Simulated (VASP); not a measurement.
# RhN (F-43m) in VASP: a series of runs

RhN is run at these levels: LDA+U; tasks: single point.

Program: VASP 6.6.1. These are calculated values, not measurements. Logs are shortened: lines on timing, memory, paths and dates and some standing lists are left out, and cuts for length are marked.

**1. The cell of the first run**

The structure is cubic, space group F-43m (No. 216). Conventional cell: a = 4.862 Å, b = 4.862 Å, c = 4.862 Å, α = 90.00°, β = 90.00°, γ = 90.00°. Rh (site symmetry -43m) has 4 N at 2.11 Å within 2.8 Å. N (site symmetry -43m) has 4 Rh at 2.11 Å within 2.8 Å.

**2. Single point, LDA+U, collinear spin, ferromagnetic start**

The input, INCAR:

```
ALGO     = Normal         # electronic algorithm
EDIFF    = 1E-6           # SCF threshold, eV
ENCUT    = 600            # plane-wave cutoff, eV
GGA_COMPAT= False        
ISIF     = 2              # what is computed and relaxed
ISMEAR   = 0              # smearing method
ISPIN    = 2              # spin polarisation
LASPH    = True           # aspherical terms in the spheres
LCHARG   = False          # write CHGCAR
LDAU     = True           # DFT+U
LDAUJ    = 0 0          
LDAUL    = 2 -1           # shell
LDAUPRINT= 1            
LDAUTYPE = 2            
LDAUU    = 4 0            # U, eV
LMAXMIX  = 4              # l up to which the mixer works
LORBIT   = 11             # projections on sites
LREAL    = False          # projectors in reciprocal space
LWAVE    = False          # write WAVECAR
MAGMOM   = 0.47 0         # initial moments
NBANDS   = 21             # bands
NELM     = 200            # most SCF steps
PREC     = Accurate       # precision mode
SIGMA    = 0.05           # smearing width, eV
```

The input, KPOINTS:

```
k-points
0
Gamma
  7 7 7
```

The input, POSCAR:

```
RhN
1.0
    0.0000000000      2.4310503900      2.4310503900
    2.4310503900      0.0000000000      2.4310503900
    2.4310503900      2.4310503900      0.0000000000
Rh N
1 1
Direct
    0.0000000000      0.0000000000      0.0000000000
    0.2500000000      0.2500000000      0.2500000000
```

Potentials or basis: VASP PAW LDA potentials, release 64 (Rh_pv, N).

On the command line:

```
$ cat potpaw_LDA.64/Rh_pv/POTCAR potpaw_LDA.64/N/POTCAR > POTCAR
$ mpirun -np 1 vasp_std > vasp.out
```

OUTCAR:

```text
EDIFF = 1E-6
   ENCUT = 600
   ISIF = 2
   ISMEAR = 0
   ISPIN = 2
   LASPH = True
   LORBIT = 11
   LREAL = False
   NELM = 200
   PREC = Accurate

 ion  position               nearest neighbor table
   1  0.000  0.000  0.000-   2 2.11   2 2.11   2 2.11   2 2.11
   2  0.250  0.250  0.250-   1 2.11   1 2.11   1 2.11   1 2.11

  LATTYP: Found a face centered cubic cell.
 ALAT       =     4.8621007800

  Lattice vectors:

 A1 = (   0.0000000000,   2.4310503900,   2.4310503900)
 A2 = (   2.4310503900,   0.0000000000,   2.4310503900)
 A3 = (   2.4310503900,   2.4310503900,   0.0000000000)

Analysis of symmetry for initial positions (statically):
=====================================================================
 Subroutine PRICEL returns:
 Original cell was already a primitive cell.

 Routine SETGRP: Setting up the symmetry group for a
 face centered cubic supercell.

 Subroutine GETGRP returns: Found 24 space group operations
 (whereof 24 operations were pure point group operations)
 out of a pool of 48 trial point group operations.

The static configuration has the point symmetry T_d .

Analysis of symmetry for dynamics (positions and initial velocities):
=====================================================================
 Subroutine PRICEL returns:
 Original cell was already a primitive cell.

 Routine SETGRP: Setting up the symmetry group for a
 face centered cubic supercell.

 Subroutine GETGRP returns: Found 24 space group operations
 (whereof 24 operations were pure point group operations)
 out of a pool of 48 trial point group operations.

The dynamic configuration has the point symmetry T_d .

Analysis of structural, dynamic, and magnetic symmetry:
=====================================================================
 Subroutine PRICEL returns:
 Original cell was already a primitive cell.

 Routine SETGRP: Setting up the symmetry group for a
 face centered cubic supercell.

 Subroutine GETGRP returns: Found 24 space group operations
 (whereof 24 operations were pure point group operations)
 out of a pool of 48 trial point group operations.

The overall configuration has the point symmetry T_d .

 Subroutine INISYM returns: Found 24 space group operations
 (whereof 24 operations are pure point group operations),
 and found     1 'primitive' translations

----------------------------------------------------------------------------------------

                                     Primitive cell

  volume of cell :      28.7350

  direct lattice vectors                    reciprocal lattice vectors
     0.000000000  2.431050390  2.431050390    -0.205672413  0.205672413  0.205672413
     2.431050390  0.000000000  2.431050390     0.205672413 -0.205672413  0.205672413
     2.431050390  2.431050390  0.000000000     0.205672413  0.205672413 -0.205672413

  length of vectors
     3.438024432  3.438024432  3.438024432     0.356235069  0.356235069  0.356235069

  position of ions in fractional coordinates (direct lattice)
     0.000000000  0.000000000  0.000000000
     0.250000000  0.250000000  0.250000000

  ion indices of the primitive-cell ions
   primitive index   ion index
                 1           1
                 2           2

----------------------------------------------------------------------------------------

 KPOINTS: k-points

Automatic generation of k-mesh.
 Grid dimensions read from file:
 generate k-points for:    7    7    7

 Generating k-lattice:

  Cartesian coordinates                     Fractional coordinates (reciprocal lattice)
    -0.029381773  0.029381773  0.029381773     0.142857143  0.000000000  0.000000000
     0.029381773 -0.029381773  0.029381773     0.000000000  0.142857143  0.000000000
     0.029381773  0.029381773 -0.029381773     0.000000000  0.000000000  0.142857143

  Length of vectors
     0.050890724  0.050890724  0.050890724

  Shift w.r.t. Gamma in fractional coordinates (k-lattice)
     0.000000000  0.000000000  0.000000000

 Subroutine IBZKPT returns following result:
 ===========================================

 Found     20 irreducible k-points:

 Following reciprocal coordinates:
            Coordinates               Weight
  0.000000  0.000000  0.000000      1.000000
  0.142857  0.000000  0.000000      8.000000
  0.285714  0.000000  0.000000      8.000000
  0.428571  0.000000  0.000000      8.000000
  0.142857  0.142857  0.000000      6.000000
  0.285714  0.142857  0.000000     24.000000
[... 12 lines left out ...]
 -0.428571  0.428571  0.142857     24.000000
 -0.285714  0.428571  0.142857     24.000000
   k-points           NKPTS =     20   k-points in BZ     NKDIM =     20   number of bands    NBANDS=     21
   number of dos      NEDOS =    301   number of ions     NIONS =      2
   total plane-waves  NPLWV =  21952
   dimension x,y,z NGX =    28 NGY =   28 NGZ =   28
   dimension x,y,z NGXF=    56 NGYF=   56 NGZF=   56
   ions per type =               1   1
   NGX,Y,Z   is equivalent  to a cutoff of  13.54, 13.54, 13.54 a.u.
   NGXF,Y,Z  is equivalent  to a cutoff of  27.08, 27.08, 27.08 a.u.
 SYSTEM =  unknown system
   PREC   = accura    normal or accurate (medium, high low for compatibility)
   ISTART =      0    job   : 0-new  1-cont  2-samecut
   ICHARG =      2    charge: 1-file 2-atom 10-const
   ISPIN  =      2    spin polarized calculation?
   LNONCOLLINEAR =      F non collinear calculations
   LSORBIT =      F    spin-orbit coupling
   LASPH  =      T    aspherical Exc in radial PAW
   ENCUT  =  600.0 eV  44.10 Ry    6.64 a.u.   6.87  6.87  6.87*2*pi/ulx,y,z
   NELM   =    200;   NELMIN=  2; NELMDL= -5     # of ELM steps
   EDIFF  = 0.1E-05   stopping-criterion for ELM
   LREAL  =      F    real-space projection
   EDIFFG = 0.1E-04   stopping-criterion for IOM
   NSW    =      0    number of steps for IOM
   IBRION =     -1    ionic relax: 0-MD 1-quasi-New 2-CG
   NFREE  =      0    steps in history (QN), initial steepest desc. (CG)
   ISIF   =      2    stress and relaxation
   ISYM   =      2    0-nonsym 1-usesym 2-fastsym
   POTIM  = 0.5000    time-step for ionic-motion
   TEBEG  =    0.0;   TEEND  =   0.0 temperature during run
   PSTRESS=    0.0 pullay stress
   NELECT =      20.0000    total number of electrons
   NUPDOWN=      -1.0000    fix difference up-down
   EMIN   =  10.00;   EMAX   =-10.00  energy-range for DOS
   EFERMI =   0.00;   METHOD = LEGACY
   ISMEAR =     0;   SIGMA  =   0.05  broadening in eV -4-tet -1-fermi 0-gaus
   EFERMI_NEDOS =   21; number of points for ismear=-14 and -15
   IALGO  =     38    algorithm
   IMIX   =      4    mixing-type and parameters
     AMIX     =   0.40;   BMIX     =  1.00
     AMIX_MAG =   1.60;   BMIX_MAG =  1.00
  volume/ion in A,a.u.               =      14.37        96.96
  Fermi-wavevector in a.u.,A,eV,Ry     =   1.450822  2.741656 28.638701  2.104885
  Thomas-Fermi vector in A             =   2.568390
   LORBIT       =     11    0 simple, 1 ext, 2 COOP (PROOUT), +10 PAW based schemes
 LDA+U is selected, type is set to LDAUTYPE =  2
   angular momentum for each species LDAUL =     2   -1
   U (eV)           for each species LDAUU =   4.0  0.0
   J (eV)           for each species LDAUJ =   0.0  0.0
   GGA     = CA    functional components
   LHFCALC =     F    Hartree Fock is set to
   AEXX    =    0.0000 exact exchange contribution
   IVDW    =     0    specifies the selected vdW correction
   LEPSILON=     F    determine dielectric tensor
   LRPA    =     F    only Hartree local field effects (RPA)
 spin polarized calculation
 Gauss-broadening in eV      SIGMA  =   0.05
  energy-cutoff  :      600.00
  volume of cell :       28.74
 maximum number of plane-waves:       975
   NGX = 13   NGY = 13   NGZ = 13

atom =   1  type =  1  l = 2

 onsite density matrix

spin component  1

  0.6552  0.0000 -0.0000 -0.0000 -0.0000
  0.0000  0.6552  0.0000 -0.0000  0.0000
 -0.0000  0.0000  0.8502  0.0000  0.0000
 -0.0000 -0.0000  0.0000  0.6552  0.0000
 -0.0000  0.0000  0.0000  0.0000  0.8502

spin component  2

  0.6096  0.0000 -0.0000 -0.0000 -0.0000
  0.0000  0.6096  0.0000 -0.0000  0.0000
 -0.0000  0.0000  0.8527 -0.0000  0.0000
 -0.0000 -0.0000 -0.0000  0.6096  0.0000
 -0.0000  0.0000  0.0000  0.0000  0.8527

 occupancies and eigenvectors

  o =  0.6096  v =  0.0000  0.0000  0.0000  0.0000  0.0000  0.0000 -0.1877 -0.0000  0.9822 -0.0000      0.0000  0.0000  0.0000  0.0000  0.0000  0.0000  0.0000  0.0000  0.0000  0.0000
  o =  0.6096  v =  0.0000  0.0000  0.0000  0.0000  0.0000  0.0000 -0.9822 -0.0000 -0.1877  0.0000      0.0000  0.0000  0.0000  0.0000  0.0000  0.0000  0.0000  0.0000  0.0000  0.0000
  o =  0.6096  v =  0.0000  0.0000  0.0000  0.0000  0.0000  1.0000  0.0000  0.0000  0.0000  0.0000      0.0000  0.0000  0.0000  0.0000  0.0000  0.0000  0.0000  0.0000  0.0000  0.0000
  o =  0.6552  v =  0.0000  0.0731  0.0000  0.9973  0.0000  0.0000  0.0000  0.0000  0.0000  0.0000      0.0000  0.0000  0.0000  0.0000  0.0000  0.0000  0.0000  0.0000  0.0000  0.0000
  o =  0.6552  v =  0.0000  0.9973 -0.0000 -0.0731  0.0000  0.0000  0.0000  0.0000  0.0000  0.0000      0.0000  0.0000  0.0000  0.0000  0.0000  0.0000  0.0000  0.0000  0.0000  0.0000
  o =  0.6552  v =  1.0000  0.0000  0.0000  0.0000  0.0000  0.0000  0.0000  0.0000  0.0000  0.0000      0.0000  0.0000  0.0000  0.0000  0.0000  0.0000  0.0000  0.0000  0.0000  0.0000
  o =  0.8502  v =  0.0000 -0.0000 -0.4722 -0.0000  0.8815  0.0000  0.0000  0.0000  0.0000  0.0000      0.0000  0.0000  0.0000  0.0000  0.0000  0.0000  0.0000  0.0000  0.0000  0.0000
  o =  0.8502  v =  0.0000 -0.0000 -0.8815  0.0000 -0.4722  0.0000  0.0000  0.0000  0.0000  0.0000      0.0000  0.0000  0.0000  0.0000  0.0000  0.0000  0.0000  0.0000  0.0000  0.0000
  o =  0.8527  v =  0.0000  0.0000  0.0000  0.0000  0.0000  0.0000 -0.0000  0.8940  0.0000  0.4480      0.0000  0.0000  0.0000  0.0000  0.0000  0.0000  0.0000  0.0000  0.0000  0.0000
  o =  0.8527  v =  0.0000  0.0000  0.0000  0.0000  0.0000  0.0000 -0.0000  0.4480  0.0000 -0.8940      0.0000  0.0000  0.0000  0.0000  0.0000  0.0000  0.0000  0.0000  0.0000  0.0000

 number of electron      20.0000003 magnetization       0.1547877

 Free energy of the ion-electron system (eV)
  ---------------------------------------------------
  ext. energy  EPLUGINS =         0.00000000
  ---------------------------------------------------
  free energy    TOTEN  =       -12.33313375 eV

  energy without entropy =      -12.33137258  energy(sigma->0) =      -12.33225316

 E-fermi :   5.7806     XC(G=0): -11.7037

 val. band max:        5.7627964002   @ k =  -0.2857   0.2857   0.0000
 cond. band min:       5.7810922345   @ k =  -0.4286   0.4286   0.0000
 fundamental gap:      0.0182958343
 Fermi energy:         5.7805843200

 spin component 1

 k-point     1 :       0.0000    0.0000    0.0000
  band No.  band energies     occupation
      1     -40.3803      1.00000
      2     -40.3803      1.00000
      3     -40.3803      1.00000
      4      -9.2656      1.00000
      5      -0.0191      1.00000
      6      -0.0191      1.00000
[... 469 lines left out ...]
     20      27.1218      0.00000
     21      27.3126      0.00000
 Fermi energy:         5.7805843200

 spin component 2

 k-point     1 :       0.0000    0.0000    0.0000
  band No.  band energies     occupation
      1     -40.2850      1.00000
      2     -40.2850      1.00000
      3     -40.2850      1.00000
      4      -9.2454      1.00000
      5       0.1360      1.00000
      6       0.1360      1.00000
[... 469 lines left out ...]
     20      27.1615      0.00000
     21      27.3361      0.00000

------------------------ aborting loop because EDIFF is reached ----------------------------------------

  FORCE on cell =-STRESS in cart. coord.  units (eV):
  Direction    XX          YY          ZZ          XY          YZ          ZX
  --------------------------------------------------------------------------------------
  -------------------------------------------------------------------------------------
  Total       -6.6443134     -6.6443134     -6.6443134      0.0000000      0.0000000     -0.0000000
  in kB     -370.4663925   -370.4663925   -370.4663925      0.0000000      0.0000000     -0.0000000
  external PRESSURE =    -370.4663925 kB  Pullay stress =       0.0000000 kB

 VOLUME and BASIS-vectors are now :
 -----------------------------------------------------------------------------
  energy-cutoff  :      600.00
  volume of cell :       28.74
      direct lattice vectors                 reciprocal lattice vectors
     0.000000000  2.431050390  2.431050390    -0.205672413  0.205672413  0.205672413
     2.431050390  0.000000000  2.431050390     0.205672413 -0.205672413  0.205672413
     2.431050390  2.431050390  0.000000000     0.205672413  0.205672413 -0.205672413

 POSITION                                       TOTAL-FORCE (eV/Angst)
 -----------------------------------------------------------------------------------
      0.00000      0.00000      0.00000         0.000000      0.000000      0.000000
      1.21553      1.21553      1.21553        -0.000000     -0.000000     -0.000000
 -----------------------------------------------------------------------------------
    total drift:                                0.000000      0.000000      0.000000

  FREE ENERGIE OF THE ION-ELECTRON SYSTEM (eV)
  ---------------------------------------------------
  free  energy   TOTEN  =       -12.3331337460 eV

  energy  without entropy=      -12.3313725831  energy(sigma->0) =      -12.33225316

 total charge

# of ion       s       p       d       tot
------------------------------------------
    1        0.314   6.209   7.151  13.674
    2        1.258   2.191   0.000   3.449
--------------------------------------------------
tot          1.572   8.400   7.151  17.123

 magnetization (x)

# of ion       s       p       d       tot
------------------------------------------
    1        0.002   0.004   0.131   0.137
    2        0.002   0.006   0.000   0.008
--------------------------------------------------
tot          0.003   0.010   0.131   0.145
```

It took 26 s on 1 thread of Intel Xeon (Emerald Rapids), shared host; peak memory 0.16 GiB.

What came out:

```
Free energy                                           : -12.3331 eV
Pressure                                              : -37.0 GPa
Net moment                                            : 0.15 μB per cell
Site moments                                          : Rh +0.14; N +0.01 μB
Valence electrons inside the program's atomic spheres : Rh 13.67; N 3.45
```

Eigenvalues of the final occupation matrices:
```tsv
site	spin	trace	eigenvalues
site 1 d	1	3.67	0.66 0.66 0.66 0.85 0.85
site 1 d	2	3.53	0.61 0.61 0.61 0.85 0.85
```

Caveat: the cell stands under tension; a moment this small can come from the mesh or the smearing. The state reached can hang on the start; a lower one may exist.

**3. Single point, LDA+U, collinear spin, ferromagnetic start**

The input, INCAR:

```
SYSTEM = RhN
PREC = Accurate ; ENCUT = 600
EDIFF = 1E-6 ; ISMEAR = 0
SIGMA = 0.05 ; LREAL = .FALSE.
LASPH = .TRUE. ; NELM = 200
ALGO = Normal ; ISIF = 2
LWAVE = .FALSE. ; LCHARG = .FALSE.
ISPIN = 2 ; MAGMOM = 0.52 0
LORBIT = 11 ; LMAXMIX = 4
LDAU = .TRUE. ; LDAUTYPE = 2
LDAUL = 2 -1 ; LDAUU = 4 0
LDAUJ = 0 0 ; LDAUPRINT = 1
NBANDS = 21 ; GGA_COMPAT = .FALSE.
```

The input, KPOINTS:

```
regular mesh
0
G
  7 7 7
  0 0 0
```

POSCAR is that of step 2.

Potentials or basis: VASP PAW LDA potentials, release 64 (Rh_pv, N).

On the command line:

```
$ cat potpaw_LDA.64/Rh_pv/POTCAR potpaw_LDA.64/N/POTCAR > POTCAR
$ mpirun -np 1 vasp_std > vasp.out
```

It took 22 s on 1 thread of Intel Xeon 8481C, shared host; peak memory 0.16 GiB.

The run converged. Its results:

```
Free energy                                           : -12.3331 eV
Pressure                                              : -37.0 GPa
Net moment                                            : 0.16 μB per cell
Site moments                                          : Rh +0.14; N +0.01 μB
Valence electrons inside the program's atomic spheres : Rh 13.67; N 3.45
```

Levels at points of the mesh, in eV from the Fermi level:
Spin up:
```tsv
k point	band 8	band 9	band 10	band 11	band 12	band 13
(0.00, 0.00, 0.00)	-2.88	-2.88	1.39	2.68	2.68	2.68
```
Spin down:
```csv
k point,band 6,band 7,band 8,band 9,band 10,band 11,band 12,band 13,band 14,band 15
"(0.00, 0.00, 0.00)",-5.64,-5.64,-2.83,-2.83,1.42,2.83,2.83,2.83,13.44,13.44
```

Eigenvalues of the final occupation matrices:
```csv
site,spin,trace,eigenvalues
site 1 d,1,3.67,0.66 0.66 0.66 0.85 0.85
site 1 d,2,3.53,0.61 0.61 0.61 0.85 0.85
```

Caveat: the cell stands under tension; a moment this small can come from the mesh or the smearing. The state reached can hang on the start; a lower one may exist.
